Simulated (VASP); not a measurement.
# Os (C2/m) in VASP: a series of runs

Runs on Os. Level: PBE. Tasks: single point.

Program: VASP 6.6.1. These are calculated values, not measurements. Logs are shortened: lines on timing, memory, paths and dates and some standing lists are left out, and cuts for length are marked.

**1. The cell of the first run**

Symmetry: C2/m, No. 12, monoclinic system. The conventional cell has a = 4.736 Å, b = 2.734 Å, c = 4.320 Å, α = 90.00°, β = 90.00°, γ = 90.00°. Os (site symmetry m) has 12 Os at 2.51 to 2.89 Å within 3.3 Å.

**2. Single point, PBE (atom 1 (Os) moved by (-0.150, -0.150) A along y and z)**

The input, INCAR:

```
ALGO = Normal
EDIFF = 1E-6
ENCUT = 600
GGA = PE
GGA_COMPAT = F
ISIF = 2
ISMEAR = 0
LASPH = T
LCHARG = F
LREAL = F
LWAVE = F
NBANDS = 15
NELM = 120
PREC = Accurate
SIGMA = 0.15
```

The input, KPOINTS:

```
k-points
0
Gamma
  18 18 12
```

The input, POSCAR:

```
Os
1.0
    2.7340999755      0.0000000000      0.0000000000
   -1.3670499878      2.3678000353      0.0000000000
    0.0000000000      0.0000000000      4.3197000000
Os
2
Direct
    0.3016583613      0.6033167225      0.2152753663
    0.6666666667      0.3333333333      0.7500000000
```

Potentials or basis: VASP PAW PBE potentials, release 64 (Os).

Command:

```bash
> cat potpaw_PBE.64/Os/POTCAR > POTCAR
> mpirun -np 1 vasp_std > vasp.out
```

OUTCAR:

```text
EDIFF = 1E-6
   ENCUT = 600
   GGA = PE
   ISIF = 2
   ISMEAR = 0
   LASPH = T
   LREAL = F
   NELM = 120
   PREC = Accurate

 ion  position               nearest neighbor table
   1  0.302  0.603  0.215-   2 2.51   2 2.51   2 2.65   2 2.76   2 2.76   2 2.89
   2  0.667  0.333  0.750-   1 2.51   1 2.51   1 2.65   1 2.76   1 2.76   1 2.89

  LATTYP: Found a hexagonal cell.
 ALAT       =     2.7340999755
 C/A-ratio  =     1.5799349105

  Lattice vectors:

 A1 = (   2.7340999755,   0.0000000000,   0.0000000000)
 A2 = (  -1.3670499878,   2.3678000353,   0.0000000000)
 A3 = (   0.0000000000,   0.0000000000,   4.3197000000)

Analysis of symmetry for initial positions (statically):
=====================================================================
 Subroutine PRICEL returns:
 Original cell was already a primitive cell.

 Routine SETGRP: Setting up the symmetry group for a
 hexagonal supercell.

 Subroutine GETGRP returns: Found  4 space group operations
 (whereof  2 operations were pure point group operations)
 out of a pool of 24 trial point group operations.

The static configuration has the point symmetry C_1h.
 The point group associated with its full space group is C_2h.

Analysis of symmetry for dynamics (positions and initial velocities):
=====================================================================
 Subroutine PRICEL returns:
 Original cell was already a primitive cell.

 Routine SETGRP: Setting up the symmetry group for a
 hexagonal supercell.

 Subroutine GETGRP returns: Found  4 space group operations
 (whereof  2 operations were pure point group operations)
 out of a pool of 24 trial point group operations.

The dynamic configuration has the point symmetry C_1h.
 The point group associated with its full space group is C_2h.

 Subroutine INISYM returns: Found  4 space group operations
 (whereof  2 operations are pure point group operations),
 and found     1 'primitive' translations

----------------------------------------------------------------------------------------

                                     Primitive cell

  volume of cell :      27.9649

  direct lattice vectors                    reciprocal lattice vectors
     2.734099975  0.000000000  0.000000000     0.365751073  0.211166481  0.000000000
    -1.367049988  2.367800035  0.000000000     0.000000000  0.422332961  0.000000000
     0.000000000  0.000000000  4.319700000     0.000000000  0.000000000  0.231497558

  length of vectors
     2.734099975  2.734099976  4.319700000     0.422332961  0.422332961  0.231497558

  position of ions in fractional coordinates (direct lattice)
     0.301658361  0.603316722  0.215275366
     0.666666667  0.333333333  0.750000000

  ion indices of the primitive-cell ions
   primitive index   ion index
                 1           1
                 2           2

----------------------------------------------------------------------------------------

 KPOINTS: k-points

Automatic generation of k-mesh.
 Grid dimensions read from file:
 generate k-points for:   18   18   12

 Generating k-lattice:

  Cartesian coordinates                     Fractional coordinates (reciprocal lattice)
     0.020319504  0.011731471  0.000000000     0.055555556  0.000000000  0.000000000
     0.000000000  0.023462942  0.000000000     0.000000000  0.055555556  0.000000000
     0.000000000  0.000000000  0.019291463     0.000000000  0.000000000  0.083333333

  Length of vectors
     0.023462942  0.023462942  0.019291463

  Shift w.r.t. Gamma in fractional coordinates (k-lattice)
     0.000000000  0.000000000  0.000000000

 Subroutine IBZKPT returns following result:
 ===========================================

 Found   1037 irreducible k-points:

 Following reciprocal coordinates:
            Coordinates               Weight
  0.000000  0.000000  0.000000      1.000000
  0.055556  0.000000  0.000000      4.000000
  0.000000  0.055556  0.000000      2.000000
  0.111111  0.000000  0.000000      4.000000
  0.000000  0.111111  0.000000      2.000000
  0.166667  0.000000  0.000000      4.000000
[... 16 lines left out ...]
 -0.055556  0.166667  0.000000      4.000000
 -0.166667  0.111111  0.000000      4.000000
 [... further k-points ...]
   k-points           NKPTS =   1037   k-points in BZ     NKDIM =   1037   number of bands    NBANDS=     15
   number of dos      NEDOS =    301   number of ions     NIONS =      2
   total plane-waves  NPLWV =  20736
   dimension x,y,z NGX =    24 NGY =   24 NGZ =   36
   dimension x,y,z NGXF=    48 NGYF=   48 NGZF=   72
   ions per type =               2
   NGX,Y,Z   is equivalent  to a cutoff of  14.59, 14.59, 13.85 a.u.
   NGXF,Y,Z  is equivalent  to a cutoff of  29.19, 29.19, 27.71 a.u.
 SYSTEM =  unknown system
   PREC   = accura    normal or accurate (medium, high low for compatibility)
   ISTART =      0    job   : 0-new  1-cont  2-samecut
   ICHARG =      2    charge: 1-file 2-atom 10-const
   ISPIN  =      1    spin polarized calculation?
   LNONCOLLINEAR =      F non collinear calculations
   LSORBIT =      F    spin-orbit coupling
   LASPH  =      T    aspherical Exc in radial PAW
   ENCUT  =  600.0 eV  44.10 Ry    6.64 a.u.   5.46  5.46  8.63*2*pi/ulx,y,z
   NELM   =    120;   NELMIN=  2; NELMDL= -5     # of ELM steps
   EDIFF  = 0.1E-05   stopping-criterion for ELM
   LREAL  =      F    real-space projection
   EDIFFG = 0.1E-04   stopping-criterion for IOM
   NSW    =      0    number of steps for IOM
   IBRION =     -1    ionic relax: 0-MD 1-quasi-New 2-CG
   NFREE  =      0    steps in history (QN), initial steepest desc. (CG)
   ISIF   =      2    stress and relaxation
   ISYM   =      2    0-nonsym 1-usesym 2-fastsym
   POTIM  = 0.5000    time-step for ionic-motion
   TEBEG  =    0.0;   TEEND  =   0.0 temperature during run
   PSTRESS=    0.0 pullay stress
   NELECT =      16.0000    total number of electrons
   NUPDOWN=      -1.0000    fix difference up-down
   EMIN   =  10.00;   EMAX   =-10.00  energy-range for DOS
   EFERMI =   0.00;   METHOD = LEGACY
   ISMEAR =     0;   SIGMA  =   0.15  broadening in eV -4-tet -1-fermi 0-gaus
   EFERMI_NEDOS =   21; number of points for ismear=-14 and -15
   IALGO  =     38    algorithm
   IMIX   =      4    mixing-type and parameters
     AMIX     =   0.40;   BMIX     =  1.00
     AMIX_MAG =   1.60;   BMIX_MAG =  1.00
  volume/ion in A,a.u.               =      13.98        94.36
  Fermi-wavevector in a.u.,A,eV,Ry     =   1.359076  2.568282 25.131162  1.847088
  Thomas-Fermi vector in A             =   2.485855
   LORBIT       =      0    0 simple, 1 ext, 2 COOP (PROOUT), +10 PAW based schemes
   GGA     = PE    functional components
   LHFCALC =     F    Hartree Fock is set to
   AEXX    =    0.0000 exact exchange contribution
   IVDW    =     0    specifies the selected vdW correction
   LEPSILON=     F    determine dielectric tensor
   LRPA    =     F    only Hartree local field effects (RPA)
 non-spin polarized calculation
 Gauss-broadening in eV      SIGMA  =   0.15
  energy-cutoff  :      600.00
  volume of cell :       27.96
 maximum number of plane-waves:       965
 NGX is ok and might be reduce to    24

 number of electron      16.0000001 magnetization

 Free energy of the ion-electron system (eV)
  ---------------------------------------------------
  ext. energy  EPLUGINS =         0.00000000
  ---------------------------------------------------
  free energy    TOTEN  =       -22.17095109 eV

  energy without entropy =      -22.15433344  energy(sigma->0) =      -22.16264227

 E-fermi :   9.5536     XC(G=0): -14.0412

 val. band max:        9.5529883624   @ k =  -0.1111   0.2778   0.2500
 cond. band min:       9.5539227030   @ k =  -0.1111   0.3333   0.0833
 fundamental gap:      0.0009343406
 Fermi energy:         9.5536216247

 k-point     1 :       0.0000    0.0000    0.0000
  band No.  band energies     occupation
      1      -1.4645      2.00000
      2       1.6039      2.00000
      3       6.1986      2.00000
      4       6.2525      2.00000
      5       6.4668      2.00000
      6       6.8604      2.00000
      7       7.2418      2.00000
      8       7.9152      2.00000
      9       8.7072      2.00000
     10       9.7085      0.14430
     11      10.5769      0.00000
     12      11.9429      0.00000
     13      18.2070      0.00000
     14      23.4013      0.00000
     15      26.4712      0.00000

 k-point     2 :       0.0556    0.0000    0.0000
  band No.  band energies     occupation
      1      -1.3379      2.00000
      2       1.7200      2.00000
      3       5.9211      2.00000
      4       6.4186      2.00000
      5       6.5737      2.00000
      6       6.8012      2.00000
      7       7.3408      2.00000
      8       7.8435      2.00000
      9       8.6074      2.00000
     10       9.0938      1.99999
     11      10.8480      0.00000
     12      12.5214      0.00000
     13      18.2216      0.00000
     14      23.6527      0.00000
     15      26.6477      0.00000

 k-point     3 :       0.0000    0.0556    0.0000
  band No.  band energies     occupation
      1      -1.3397      2.00000
      2       1.7069      2.00000
      3       6.0154      2.00000
      4       6.3072      2.00000
      5       6.5737      2.00000
      6       6.8681      2.00000
      7       7.2627      2.00000
      8       7.9467      2.00000
      9       8.3758      2.00000
     10       9.0736      1.99999
     11      11.5815      0.00000
     12      11.9768      0.00000
     13      18.2241      0.00000
     14      23.6805      0.00000
     15      26.5881      0.00000
[... 343 lines left out ...]
 k-point    23 :      -0.0556    0.1667    0.0000
  band No.  band energies     occupation
      1      -0.6267      2.00000
      2       2.2607      2.00000
      3       5.2915      2.00000
      4       6.3572      2.00000
      5       6.4940      2.00000
      6       6.9936      2.00000
      7       7.1875      2.00000
      8       7.6200      2.00000
      9       8.1824      2.00000
     10       8.6662      2.00000
     11      11.9945      0.00000
     12      14.0821      0.00000
     13      18.2524      0.00000
     14      25.1045      0.00000
     15      26.8819      0.00000

 k-point    24 :      -0.1667    0.1111    0.0000
  band No.  band energies     occupation
      1      -0.6095      2.00000
      2       2.3667      2.00000
      3       5.1988      2.00000
      4       6.2971      2.00000
      5       6.8027      2.00000
      6       7.0604      2.00000
      7       7.2104      2.00000
      8       7.5245      2.00000
      9       8.2101      2.00000
     10       8.6667      2.00000
     11      10.9891      0.00000
     12      14.8138      0.00000
     13      18.2088      0.00000
     14      24.7908      0.00000
     15      27.1225      0.00000

 [... further k-points ...]

------------------------ aborting loop because EDIFF is reached ----------------------------------------

  FORCE on cell =-STRESS in cart. coord.  units (eV):
  Direction    XX          YY          ZZ          XY          YZ          ZX
  --------------------------------------------------------------------------------------
  -------------------------------------------------------------------------------------
  Total        2.8035299      1.5122193      4.0801384     -0.0000000      0.7860215     -0.0000000
  in kB      160.6211642     86.6387846    233.7612290     -0.0000000     45.0331153     -0.0000000
  external PRESSURE =     160.3403926 kB  Pullay stress =       0.0000000 kB

 VOLUME and BASIS-vectors are now :
 -----------------------------------------------------------------------------
  energy-cutoff  :      600.00
  volume of cell :       27.96
      direct lattice vectors                 reciprocal lattice vectors
     2.734099975  0.000000000  0.000000000     0.365751073  0.211166481  0.000000000
    -1.367049988  2.367800035  0.000000000     0.000000000  0.422332961  0.000000000
     0.000000000  0.000000000  4.319700000     0.000000000  0.000000000  0.231497558

 POSITION                                       TOTAL-FORCE (eV/Angst)
 -----------------------------------------------------------------------------------
      0.00000      1.42853      0.92992        -0.000000      1.520762      2.842179
      1.36705      0.78927      3.23977         0.000000     -1.520762     -2.842179
 -----------------------------------------------------------------------------------
    total drift:                               -0.000000     -0.000000     -0.000000

  FREE ENERGIE OF THE ION-ELECTRON SYSTEM (eV)
  ---------------------------------------------------
  free  energy   TOTEN  =       -22.1709510881 eV

  energy  without entropy=      -22.1543334441  energy(sigma->0) =      -22.16264227
```

Run time: 5.1 min. Hardware: 1 thread of Intel Xeon 8259CL, shared host; peak memory 0.56 GiB.

Results:

```
Free energy            : -22.1710 eV
Pressure               : 16.0 GPa
Largest force          : 3.223 eV/Å
Band gap on the k mesh : zero (bands 8 and 9 overlap by 3.86 eV)
```

Forces in eV/Å, atoms in the order of the input:
```
Os   0.000  1.521  2.842
Os   0.000 -1.521 -2.842
```

Levels at points of the mesh, in eV from the Fermi level:
| k point | band 6 | band 7 | band 8 | band 9 | band 10 | band 11 |
| --- | --- | --- | --- | --- | --- | --- |
| (0.00, 0.00, 0.00) | -2.69 | -2.31 | -1.64 | -0.85 | 0.15 | 1.02 |
| (0.50, 0.00, 0.00) | -2.94 | -2.03 | 1.85 | 2.33 | 2.71 | 4.56 |
| (0.00, 0.50, 0.00) | -1.91 | -1.66 | 2.15 | 2.24 | 2.99 | 3.93 |
| (0.00, 0.00, 0.50) | -3.37 | -3.27 | -2.78 | 0.13 | 0.80 | 1.18 |
| (0.50, 0.00, 0.50) | -0.52 | -0.06 | 0.22 | 2.10 | 2.35 | 2.71 |
| (0.00, 0.50, 0.50) | -0.68 | -0.66 | -0.52 | 2.27 | 2.38 | 3.01 |

Caveat: the cell differs from its parent crystal (atom 1 (Os) moved by (-0.150, -0.150) A along y and z); the stress differs along the axes, from 9 to 23 GPa; spin-orbit coupling is left out, which moves the levels of the heavy elements; forces of over 1 eV/Å act on the atoms, so gaps and moduli don't describe the material at rest.

**3. Single point, PBE (atom 1 (Os) moved by (+0.150, -0.150) A along y and z)**

The input, INCAR:

```
  PREC = Accurate
  ENCUT = 600
  EDIFF = 1E-6
  ISMEAR = 0
  SIGMA = 0.15
  LREAL = F
  LASPH = T
  NELM = 120
  ALGO = Normal
  ISIF = 2
  LWAVE = F
  LCHARG = F
  GGA = PE
  NBANDS = 15
  GGA_COMPAT = F
```

The input, KPOINTS:

```
regular mesh
0
Gamma
  18 18 12
```

POSCAR, as its differences from that of step 2:

```diff
@@ -8,3 +8,3 @@
 Direct
-    0.3016583613      0.6033167225      0.2152753663
+    0.3650083054      0.7300166108      0.2152753663
     0.6666666667      0.3333333333      0.7500000000
```

Potentials or basis: VASP PAW PBE potentials, release 64 (Os).

Command:

```bash
> cat potpaw_PBE.64/Os/POTCAR > POTCAR
> mpirun -np 1 vasp_std > vasp.out
```

Run time: 5.2 min. Hardware: 1 thread of Intel Xeon 8259CL, shared host; peak memory 0.55 GiB.

The run converged. Its results:

```
Free energy            : -22.1780 eV
Pressure               : 16.2 GPa
Largest force          : 3.177 eV/Å
Band gap on the k mesh : zero (bands 8 and 9 overlap by 3.70 eV)
```

Forces in eV/Å, atoms in the order of the input:
```
Os   0.000 -1.393  2.856
Os   0.000  1.393 -2.856
```

Stress tensor (GPa, compression positive):
```
 9.04  0.00  0.00
 0.00 15.85 -5.62
 0.00 -5.62 23.59
```

Levels at points of the mesh, in eV from the Fermi level:
```tsv
k point	band 4	band 5	band 6	band 7	band 8	band 9	band 10	band 11	band 12	band 13
(0.00, 0.00, 0.00)	-3.24	-3.13	-2.71	-2.38	-1.59	-0.87	0.16	1.07	2.31	8.66
(0.50, 0.00, 0.00)	-3.76	-2.74	-2.24	-1.88	2.05	2.27	2.72	4.15	5.85	8.61
(0.00, 0.50, 0.00)	-3.57	-3.34	-3.29	-1.99	1.76	2.49	2.81	4.77	5.25	9.70
(0.00, 0.00, 0.50)	-3.53	-3.50	-3.38	-3.33	-2.73	0.14	0.85	1.17	1.32	12.77
(0.50, 0.00, 0.50)	-4.99	-2.01	-0.71	-0.40	-0.10	2.22	2.38	2.90	3.99	8.27
(0.00, 0.50, 0.50)	-4.92	-1.95	-0.51	0.08	0.37	2.04	2.48	2.53	3.28	8.98
```

Caveat: the cell differs from its parent crystal (atom 1 (Os) moved by (+0.150, -0.150) A along y and z); the stress differs along the axes, from 9 to 24 GPa; spin-orbit coupling is left out, which moves the levels of the heavy elements; forces of over 1 eV/Å act on the atoms, so gaps and moduli don't describe the material at rest.
